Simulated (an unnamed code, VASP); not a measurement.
# CdSe: VASP beside the unnamed code

INCAR

```
ALGO = Normal ; EDIFF = 1E-7
ENCUT = 520 ; ISIF = 2
ISMEAR = 0 ; LASPH = T
LCHARG = F ; LREAL = F
LWAVE = F ; NBANDS = 16
NELM = 60 ; PREC = Accurate
SIGMA = 0.01
```

The input KPOINTS:

```
k-points
0
Gamma
  10 10 10
```

Contents of POSCAR:

```
CdSe
1.0
    0.0000000000      3.0702712000      3.0702712000
    3.0702712000      0.0000000000      3.0702712000
    3.0702712000      3.0702712000      0.0000000000
Cd Se
1 1
Direct
    0.0000000000      0.0000000000      0.0000000000
    0.2500000000      0.2500000000      0.2500000000
```

Input for the unnamed code:

```yaml
crystal:
  lattice:
    - [0.0, 3.0702712, 3.0702712]
    - [3.0702712, 0.0, 3.0702712]
    - [3.0702712, 3.0702712, 0.0]
  atoms:
    - { symbol: Cd, position: [0.0, 0.0, 0.0] }
    - { symbol: Se, position: [0.25, 0.25, 0.25] }
basis:
  ecutwfc: 420
kpoints:
  mp_grid: { grid: [10, 10, 10] }
hamiltonian:
  xc: lda
  pseudopotentials: { kind: paw, paw: { folder: soft_1 } }
scf:
  occupations: { method: gaussian, width: 0.01 }
output:
  forces: true
  stress: true
  eigenvalues: true
  write_density: true
  write_potential: true
  elf: true
  volumetric_format: npy
```

Alike in both runs: task single point; functional LDA; k mesh 10 × 10 × 10; occupations gaussian, width 0.01 eV; no spin polarisation.

|  | VASP | unnamed code |
| --- | --- | --- |
| version | VASP 6.6.1 | unnamed code |
| potentials or method | VASP PAW LDA potentials, release 64 (Cd, Se) | scalar-relativistic, plane waves, PAW |
| plane-wave cutoff (eV) | 520 | 420 |
| valence electrons in the cell | 18 | 36 |

The unnamed code gave:

- gap on the k mesh at the Fermi level (eV): 0.28
- least direct gap on the mesh (eV): 0.28
- pressure (GPa): -3.3

What did VASP give for the same quantities?

gap on the k mesh at the Fermi level (eV): 0.31; least direct gap on the mesh (eV): 0.31; pressure (GPa): -2.9.

The unnamed code warns that its potentials were made for another functional, while VASP's fit it. LDA's correlation is that of Perdew and Zunger in VASP and of Perdew and Wang (1992) in the unnamed code. VASP's potentials hold 18 valence electrons a cell and the unnamed code's 36, so a difference there can come from the potentials and not from the codes.

How long it took:

- unnamed code: 5.2 s of wall time on 2 threads of an Intel Xeon Platinum 8259CL (Skylake/Cascade Lake), started by `dft run input.yaml --threads 2 --pin off --max-ram 6144MiB --backend cpu --events-out ev --progress --plain --runs-dir out`.

Each run was timed once on a shared host, so it is rough. A run may also have computed things that aren't shown. The unnamed code was a development build.
